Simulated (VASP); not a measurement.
# Ga3Sb (I4/mmm) in VASP: notebook

The runs below take Ga3Sb through single point, with PBEsol+D3(BJ).

All numbers are computed with VASP 6.6.1; they aren't measurements. Logs are shortened: lines on timing, memory, paths and dates and some standing lists are left out, and cuts for length are marked.

### Step 1. The cell of the first run

It takes space group I4/mmm (No. 139, tetragonal). The conventional cell has a = 4.542 Å, b = 4.542 Å, c = 8.360 Å, α = 90.00°, β = 90.00°, γ = 90.00°. Within 4.2 Å of Ga (site symmetry -4m2) lie 10 Ga at 3.09 to 4.18 Å and 4 Sb at 3.09 Å. Within 4.2 Å of Ga (site symmetry 4/mmm) lie 8 Ga at 3.09 Å and 6 Sb at 3.21 to 4.18 Å. Within 4.2 Å of Sb (site symmetry 4/mmm) lie 14 Ga at 3.09 to 4.18 Å.

### Step 2. Single point, PBEsol+D3(BJ) (21.56 Å³/atom)

Input file INCAR:

```
PREC     = Accurate       # precision mode
ENCUT    = 520            # plane-wave cutoff, eV
EDIFF    = 1E-6           # SCF threshold, eV
ISMEAR   = 0              # smearing method
SIGMA    = 0.1            # smearing width, eV
LREAL    = False          # projectors in reciprocal space
LASPH    = True           # aspherical terms in the spheres
NELM     = 80             # most SCF steps
ALGO     = Fast           # electronic algorithm
ISIF     = 2              # what is computed and relaxed
LWAVE    = False          # write WAVECAR
LCHARG   = False          # write CHGCAR
GGA      = PS             # functional
IVDW     = 12             # dispersion correction
NBANDS   = 30             # bands
```

Input file KPOINTS:

```
regular mesh
0
Gamma
  14 14 14
```

Input file POSCAR:

```
Ga3Sb
1.0
   -2.2710848889      2.2710848889      4.1798530316
    2.2710848889     -2.2710848889      4.1798530316
    2.2710848889      2.2710848889     -4.1798530316
Ga Sb
3 1
Direct
    0.7500000000      0.2500000000      0.5000000000
    0.2500000000      0.7500000000      0.5000000000
    0.5000000000      0.5000000000      0.0000000000
    0.0000000000      0.0000000000      0.0000000000
```

Potentials or basis: VASP PAW PBE potentials, release 64 (Ga_d, Sb).

Launch:

```bash
> cat potpaw_PBE.64/Ga_d/POTCAR potpaw_PBE.64/Sb/POTCAR > POTCAR
> mpirun -np 1 vasp_std > vasp.out
```

OUTCAR:

```text
PREC = Accurate
   ENCUT = 520
   EDIFF = 1E-6
   ISMEAR = 0
   LREAL = False
   LASPH = True
   NELM = 80
   ISIF = 2
   GGA = PS
   IVDW = 12
 IVDW          = 12

 ion  position               nearest neighbor table
   1  0.750  0.250  0.500-   4 3.09   4 3.09   4 3.09   4 3.09
   2  0.250  0.750  0.500-   4 3.09   4 3.09   4 3.09   4 3.09
   3  0.500  0.500  0.000-   4 3.21   4 3.21   4 3.21   4 3.21
   4  0.000  0.000  0.000-   1 3.09   2 3.09   1 3.09   2 3.09   1 3.09   2 3.09   1 3.09   2 3.09
                             3 3.21   3 3.21   3 3.21   3 3.21

  LATTYP: Found a body centered tetragonal cell.
 ALAT       =     4.5421697778
 C/A-ratio  =     1.8404653441

  Lattice vectors:

 A1 = (  -2.2710848889,   2.2710848889,   4.1798530316)
 A2 = (   2.2710848889,  -2.2710848889,   4.1798530316)
 A3 = (   2.2710848889,   2.2710848889,  -4.1798530316)

Analysis of symmetry for initial positions (statically):
=====================================================================
 Subroutine PRICEL returns:
 Original cell was already a primitive cell.

 Routine SETGRP: Setting up the symmetry group for a
 body centered tetragonal supercell.

 Subroutine GETGRP returns: Found 16 space group operations
 (whereof 16 operations were pure point group operations)
 out of a pool of 16 trial point group operations.

The static configuration has the point symmetry D_4h.

Analysis of symmetry for dynamics (positions and initial velocities):
=====================================================================
 Subroutine PRICEL returns:
 Original cell was already a primitive cell.

 Routine SETGRP: Setting up the symmetry group for a
 body centered tetragonal supercell.

 Subroutine GETGRP returns: Found 16 space group operations
 (whereof 16 operations were pure point group operations)
 out of a pool of 16 trial point group operations.

The dynamic configuration has the point symmetry D_4h.

 Subroutine INISYM returns: Found 16 space group operations
 (whereof 16 operations are pure point group operations),
 and found     1 'primitive' translations

----------------------------------------------------------------------------------------

                                     Primitive cell

  volume of cell :      86.2358

  direct lattice vectors                    reciprocal lattice vectors
    -2.271084889  2.271084889  4.179853032     0.000000000  0.220159098  0.119621431
     2.271084889 -2.271084889  4.179853032     0.220159098  0.000000000  0.119621431
     2.271084889  2.271084889 -4.179853032     0.220159098  0.220159098  0.000000000

  length of vectors
     5.271320946  5.271320946  5.271320946     0.250558007  0.250558007  0.311351982

  position of ions in fractional coordinates (direct lattice)
     0.750000000  0.250000000  0.500000000
     0.250000000  0.750000000  0.500000000
     0.500000000  0.500000000  0.000000000
     0.000000000  0.000000000  0.000000000

  ion indices of the primitive-cell ions
   primitive index   ion index
                 1           1
                 2           2
                 3           3
                 4           4

----------------------------------------------------------------------------------------

 KPOINTS: regular mesh

Automatic generation of k-mesh.
 Grid dimensions read from file:
 generate k-points for:   14   14   14

 Generating k-lattice:

  Cartesian coordinates                     Fractional coordinates (reciprocal lattice)
     0.000000000  0.015725650  0.008544388     0.071428571  0.000000000  0.000000000
     0.015725650  0.000000000  0.008544388     0.000000000  0.071428571  0.000000000
     0.015725650  0.015725650  0.000000000     0.000000000  0.000000000  0.071428571

  Length of vectors
     0.017897001  0.017897001  0.022239427

  Shift w.r.t. Gamma in fractional coordinates (k-lattice)
     0.000000000  0.000000000  0.000000000

 Subroutine IBZKPT returns following result:
 ===========================================

 Found    244 irreducible k-points:

 Following reciprocal coordinates:
            Coordinates               Weight
  0.000000  0.000000  0.000000      1.000000
  0.071429  0.000000 -0.000000      8.000000
  0.142857 -0.000000  0.000000      8.000000
  0.214286 -0.000000  0.000000      8.000000
  0.285714  0.000000 -0.000000      8.000000
  0.357143 -0.000000  0.000000      8.000000
[... 16 lines left out ...]
  0.214286  0.142857 -0.000000     16.000000
  0.285714  0.142857  0.000000     16.000000
 [... further k-points ...]
   k-points           NKPTS =    244   k-points in BZ     NKDIM =    244   number of bands    NBANDS=     30
   number of dos      NEDOS =    301   number of ions     NIONS =      4
   total plane-waves  NPLWV =  64000
   dimension x,y,z NGX =    40 NGY =   40 NGZ =   40
   dimension x,y,z NGXF=    80 NGYF=   80 NGZF=   80
   ions per type =               3   1
   NGX,Y,Z   is equivalent  to a cutoff of  12.62, 12.62, 12.62 a.u.
   NGXF,Y,Z  is equivalent  to a cutoff of  25.23, 25.23, 25.23 a.u.
 SYSTEM =  unknown system
   PREC   = accura    normal or accurate (medium, high low for compatibility)
   ISTART =      0    job   : 0-new  1-cont  2-samecut
   ICHARG =      2    charge: 1-file 2-atom 10-const
   ISPIN  =      1    spin polarized calculation?
   LNONCOLLINEAR =      F non collinear calculations
   LSORBIT =      F    spin-orbit coupling
   LASPH  =      T    aspherical Exc in radial PAW
   ENCUT  =  520.0 eV  38.22 Ry    6.18 a.u.   9.80  9.80  9.80*2*pi/ulx,y,z
   NELM   =     80;   NELMIN=  2; NELMDL= -5     # of ELM steps
   EDIFF  = 0.1E-05   stopping-criterion for ELM
   LREAL  =      F    real-space projection
   EDIFFG = 0.1E-04   stopping-criterion for IOM
   NSW    =      0    number of steps for IOM
   IBRION =     -1    ionic relax: 0-MD 1-quasi-New 2-CG
   NFREE  =      0    steps in history (QN), initial steepest desc. (CG)
   ISIF   =      2    stress and relaxation
   ISYM   =      2    0-nonsym 1-usesym 2-fastsym
   POTIM  = 0.5000    time-step for ionic-motion
   TEBEG  =    0.0;   TEEND  =   0.0 temperature during run
   PSTRESS=    0.0 pullay stress
   NELECT =      44.0000    total number of electrons
   NUPDOWN=      -1.0000    fix difference up-down
   EMIN   =  10.00;   EMAX   =-10.00  energy-range for DOS
   EFERMI =   0.00;   METHOD = LEGACY
   ISMEAR =     0;   SIGMA  =   0.10  broadening in eV -4-tet -1-fermi 0-gaus
   EFERMI_NEDOS =   21; number of points for ismear=-14 and -15
   IALGO  =     68    algorithm
   IMIX   =      4    mixing-type and parameters
     AMIX     =   0.40;   BMIX     =  1.00
     AMIX_MAG =   1.60;   BMIX_MAG =  1.00
  volume/ion in A,a.u.               =      21.56       145.49
  Fermi-wavevector in a.u.,A,eV,Ry     =   1.308167  2.472077 23.283657  1.711301
  Thomas-Fermi vector in A             =   2.438852
   LORBIT       =      0    0 simple, 1 ext, 2 COOP (PROOUT), +10 PAW based schemes
   GGA     = PS    functional components
   LHFCALC =     F    Hartree Fock is set to
   AEXX    =    0.0000 exact exchange contribution
   IVDW    =    12    specifies the selected vdW correction
   LEPSILON=     F    determine dielectric tensor
   LRPA    =     F    only Hartree local field effects (RPA)
 non-spin polarized calculation
 RMM-DIIS sequential band-by-band and
 Gauss-broadening in eV      SIGMA  =   0.10
  energy-cutoff  :      520.00
  volume of cell :       86.24
 maximum number of plane-waves:      2346
   NGX = 19   NGY = 19   NGZ = 19

 number of electron      43.9999972 magnetization

 Free energy of the ion-electron system (eV)
  ---------------------------------------------------
  ext. energy  EPLUGINS =         0.00000000
  ---------------------------------------------------
  free energy    TOTEN  =       -14.30256817 eV

  energy without entropy =      -14.29679228  energy(sigma->0) =      -14.29968022

 E-fermi :   6.1013     XC(G=0): -10.7248

 val. band max:        6.0955736807   @ k =  -0.0714  -0.2143   0.0714
 cond. band min:       6.1095480144   @ k =   0.5000   0.5000   0.2857
 fundamental gap:      0.0139743337
 Fermi energy:         6.1013169101

 k-point     1 :       0.0000    0.0000    0.0000
  band No.  band energies     occupation
      1      -8.7985      2.00000
      2      -8.7704      2.00000
      3      -8.7467      2.00000
      4      -8.7405      2.00000
      5      -8.7405      2.00000
      6      -8.7182      2.00000
[... 22 lines left out ...]
     29      12.0338      0.00000
     30      12.4655      0.00000

 k-point     2 :       0.0714    0.0000   -0.0000
  band No.  band energies     occupation
      1      -8.7963      2.00000
      2      -8.7698      2.00000
      3      -8.7506      2.00000
      4      -8.7446      2.00000
      5      -8.7365      2.00000
      6      -8.7233      2.00000
[... 22 lines left out ...]
     29      12.3578      0.00000
     30      12.7878      0.00000

 k-point     3 :       0.1429   -0.0000    0.0000
  band No.  band energies     occupation
      1      -8.7899      2.00000
      2      -8.7702      2.00000
      3      -8.7528      2.00000
      4      -8.7512      2.00000
      5      -8.7361      2.00000
      6      -8.7207      2.00000
[... 22 lines left out ...]
     29      13.1522      0.00000
     30      13.5876      0.00000

 k-point     4 :       0.2143   -0.0000    0.0000
  band No.  band energies     occupation
      1      -8.7798      2.00000
      2      -8.7722      2.00000
      3      -8.7613      2.00000
      4      -8.7446      2.00000
      5      -8.7385      2.00000
      6      -8.7122      2.00000
[... 616 lines left out ...]
     29      12.2125      0.00000
     30      12.6857      0.00000

 k-point    23 :       0.2143    0.1429   -0.0000
  band No.  band energies     occupation
      1      -8.7880      2.00000
      2      -8.7708      2.00000
      3      -8.7612      2.00000
      4      -8.7464      2.00000
      5      -8.7341      2.00000
      6      -8.7142      2.00000
[... 22 lines left out ...]
     29      11.0258      0.00000
     30      13.2314      0.00000

 k-point    24 :       0.2857    0.1429    0.0000
  band No.  band energies     occupation
      1      -8.7888      2.00000
      2      -8.7641      2.00000
      3      -8.7593      2.00000
      4      -8.7406      2.00000
      5      -8.7344      2.00000
      6      -8.7023      2.00000
[... 22 lines left out ...]
     29      11.5125      0.00000
     30      13.4492      0.00000

 [... further k-points ...]

------------------------ aborting loop because EDIFF is reached ----------------------------------------

 Edisp (eV)   -1.35926

 E8    (eV) :    -0.9393

  FORCE on cell =-STRESS in cart. coord.  units (eV):
  Direction    XX          YY          ZZ          XY          YZ          ZX
  --------------------------------------------------------------------------------------
  -------------------------------------------------------------------------------------
  Total      -2.51192    -2.51192    -2.48993     0.00000     0.00000     0.00000
  in kB     -46.66906   -46.66906   -46.26041     0.00000     0.00000     0.00000
  external pressure =      -46.53 kB  Pullay stress =        0.00 kB

 VOLUME and BASIS-vectors are now :
 -----------------------------------------------------------------------------
  energy-cutoff  :      520.00
  volume of cell :       86.24
      direct lattice vectors                 reciprocal lattice vectors
    -2.271084889  2.271084889  4.179853032     0.000000000  0.220159098  0.119621431
     2.271084889 -2.271084889  4.179853032     0.220159098  0.000000000  0.119621431
     2.271084889  2.271084889 -4.179853032     0.220159098  0.220159098  0.000000000

 POSITION                                       TOTAL-FORCE (eV/Angst)
 -----------------------------------------------------------------------------------
      0.00000      2.27108      2.08993        -0.000000     -0.000000     -0.000000
      2.27108      0.00000      2.08993         0.000000      0.000000      0.000000
      0.00000      0.00000      4.17985        -0.000000      0.000000      0.000000
      0.00000      0.00000      0.00000        -0.000000      0.000000      0.000000
 -----------------------------------------------------------------------------------
    total drift:                               -0.000000     -0.000000      0.000000

  FREE ENERGIE OF THE ION-ELECTRON SYSTEM (eV)
  ---------------------------------------------------
  free  energy   TOTEN  =       -15.6618303454 eV

  energy  without entropy=      -15.6560544544  energy(sigma->0) =      -15.65894240
```

It took 6.3 min on 1 thread of Intel Xeon 6975P-C (Granite Rapids), shared host; peak memory 0.64 GiB.

What came out:

```yaml
Free_energy: -15.6618 eV
Pressure: -4.7 GPa
Band_gap_on_the_k_mesh: zero (bands 22 and 23 overlap by 4.43 eV)
Dispersion_energy_per_atom: -0.340 eV
```

Caveat: the cell stands under tension; the PAW data sets were made with another functional, which shifts forces and pressure a little; spin-orbit coupling is left out, which moves the levels of the heavy elements.

### Step 3. Single point, PBEsol+D3(BJ)

This run uses another cell than the first one, of 22.19 Å³/atom.

Input file INCAR:

```
SYSTEM = Ga3Sb
PREC = Accurate
ENCUT = 520
EDIFF = 1E-6
ISMEAR = 0
SIGMA = 0.1
LREAL = .False.
LASPH = .True.
NELM = 100
ALGO = Fast
ISIF = 2
LWAVE = .False.
LCHARG = .False.
GGA = PS
IVDW = 12
NBANDS = 30
```

Input file KPOINTS:

```
regular mesh
0
Gamma
  14 14 14
  0 0 0
```

Input file POSCAR:

```
Ga3Sb
1.0
   -2.1587990000      2.1587990000      4.7604840000
    2.1587990000     -2.1587990000      4.7604840000
    2.1587990000      2.1587990000     -4.7604840000
Ga Sb
3 1
Direct
    0.7500000000      0.2500000000      0.5000000000
    0.2500000000      0.7500000000      0.5000000000
    0.5000000000      0.5000000000      0.0000000000
    0.0000000000      0.0000000000      0.0000000000
```

Potentials or basis: VASP PAW PBE potentials, release 64 (Ga_d, Sb).

Launch:

```bash
> cat potpaw_PBE.64/Ga_d/POTCAR potpaw_PBE.64/Sb/POTCAR > POTCAR
> mpirun -np 1 vasp_std > vasp.out
```

Wall time 7.5 min (1 thread of Intel Xeon 6975P-C (Granite Rapids), shared host); peak memory 0.67 GiB.

The run converged. Its results:

| Property | Result |
| --- | --- |
| Free energy | -15.5532 eV |
| Pressure | -5.9 GPa |
| Band gap on the k mesh | zero (bands 22 and 23 overlap by 4.28 eV) |
| Dispersion energy per atom | -0.330 eV |

Stress tensor (GPa, compression positive):
```
-5.73  0.00  0.00
 0.00 -5.73  0.00
 0.00  0.00 -6.22
```

Levels at points of the mesh, in eV from the Fermi level:
```csv
k point,band 20,band 21,band 22,band 23,band 24,band 25
"(0.00, 0.00, 0.00)",-1.90,-1.73,-1.73,-0.24,-0.24,0.99
"(0.50, 0.00, 0.00)",-0.88,-0.50,-0.20,0.51,1.55,2.78
"(0.50, 0.50, 0.00)",-4.66,-4.03,-0.63,-0.04,0.29,1.07
"(0.50, 0.50, 0.50)",-2.88,-2.40,2.07,2.64,2.64,3.89
```

Caveat: the cell stands under tension; the PAW data sets were made with another functional, which shifts forces and pressure a little; spin-orbit coupling is left out, which moves the levels of the heavy elements.

The gap in the log of VASP goes by the Fermi energy; the results here count the filled bands.